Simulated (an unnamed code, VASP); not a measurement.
# SiO2 in VASP and in the unnamed code

```xyz
12
Lattice="5.0832 0.0000 0.0000 0.0000 5.0832 0.0000 0.0000 0.0000 7.1004" Properties=species:S:1:pos:R:3 pbc="T T T"
Si    1.4940    1.4940    0.0000
Si    1.0476    4.0356    1.7751
Si    3.5892    3.5892    3.5502
Si    4.0356    1.0476    5.3253
O     1.2260    0.4755    1.2372
O     2.0661    3.7676    3.0123
O     3.8572    4.6077    4.7874
O     3.0171    1.3156    6.5625
O     3.7676    2.0661    4.0882
O     4.6077    3.8572    2.3131
O     1.3156    3.0171    0.5380
O     0.4755    1.2260    5.8633
```

Alike in both runs: functional PBE; k mesh 6 × 6 × 4; occupations gaussian, width 0.02 eV; no spin polarisation.

The unnamed code relaxed the structure, and its values are those at the end. VASP's run is a single point on that final structure, the one shown.

|  | VASP | unnamed code |
| --- | --- | --- |
| version | VASP 6.6.1 | unnamed code |
| potentials or method | VASP PAW PBE potentials, release 64 (Si, O) | scalar-relativistic, plane waves, PAW |
| plane-wave cutoff (eV) | 600 | 420 |
| valence electrons in the cell | 64 | 64 |

The unnamed code gave:

* gap on the k mesh at the Fermi level (eV): 5.51
* least direct gap on the mesh (eV): 5.51
* pressure (GPa): 0.0
* rms of the force components (eV/Å): 0.001

Problem. What did VASP give for the same quantities?

Solution. gap on the k mesh at the Fermi level (eV): 5.51; least direct gap on the mesh (eV): 5.51; pressure (GPa): -0.1; rms of the force components (eV/Å): 0.009.

How long it took:

- unnamed code: 267 s of wall time on 2 threads of an Intel Xeon at 2.5 GHz (Skylake/Cascade Lake), started by `dft run input.yaml --threads 2 --pin off --max-ram 5120MiB --backend cpu --events-out ev --progress --plain --runs-dir out`.

Each run was timed once on a host shared with other jobs, which can slow it. The unnamed code's time covers its whole relaxation, of 13 steps. The unnamed code was a development build.
